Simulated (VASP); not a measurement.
Here is a VASP 6.6.1 calculation.

Contents of INCAR:

```
ALGO = Normal
EDIFF = 1E-6
ENCUT = 600
GGA = PE
GGA_COMPAT = False
ISIF = 2
ISMEAR = 0
LASPH = True
LCHARG = True
LELF = True
LMAXMIX = 6
LREAL = False
LVHAR = True
LWAVE = False
NBANDS = 30
NELM = 200
PREC = Accurate
SIGMA = 0.1
```

The input KPOINTS:

```
k-points
0
Gamma
  12 12 6
```

The input POSCAR:

```
SmO5
1.0
    3.9180477412      0.0000000000      0.0000000000
   -1.9590238706      3.3931288771      0.0000000000
    0.0000000000      0.0000000000      5.7969531662
Sm O
1 5
Direct
    0.0000000000      0.0000000000      0.0000000000
    0.3333333333      0.6666666667      0.0000000000
    0.6666666667      0.3333333333      0.0000000000
    0.5000000000      0.0000000000      0.5000000000
    0.5000000000      0.5000000000      0.5000000000
    0.0000000000      0.5000000000      0.5000000000
```

Potentials or basis: VASP PAW PBE potentials, release 64 (Sm_3, O), 4f in core.

Run with:

```console
$ cat potpaw_PBE.64/Sm_3/POTCAR potpaw_PBE.64/O/POTCAR > POTCAR
$ mpirun -np 1 vasp_std > vasp.out
```

(1) What does it give for the band gap on the k mesh?

(2) Estimate the pressure.

Answers

(1) zero (an odd number of electrons rules out a gap without spin polarisation).

(2) 0.6 GPa.

Caveat: spin-orbit coupling is left out, which moves the levels of the heavy elements; the 4f electrons are frozen in the core, so they carry no moment and show no levels; an odd number of electrons without spin polarisation forces a metal; a magnetic or distorted state may lie lower; the run has no spin polarisation.

Run time: the PBE single point behind this (6 atoms in its input) needed 1.8 min of wall time on one MPI rank of Intel Xeon 6975P-C (Granite Rapids). The host was shared with other jobs.
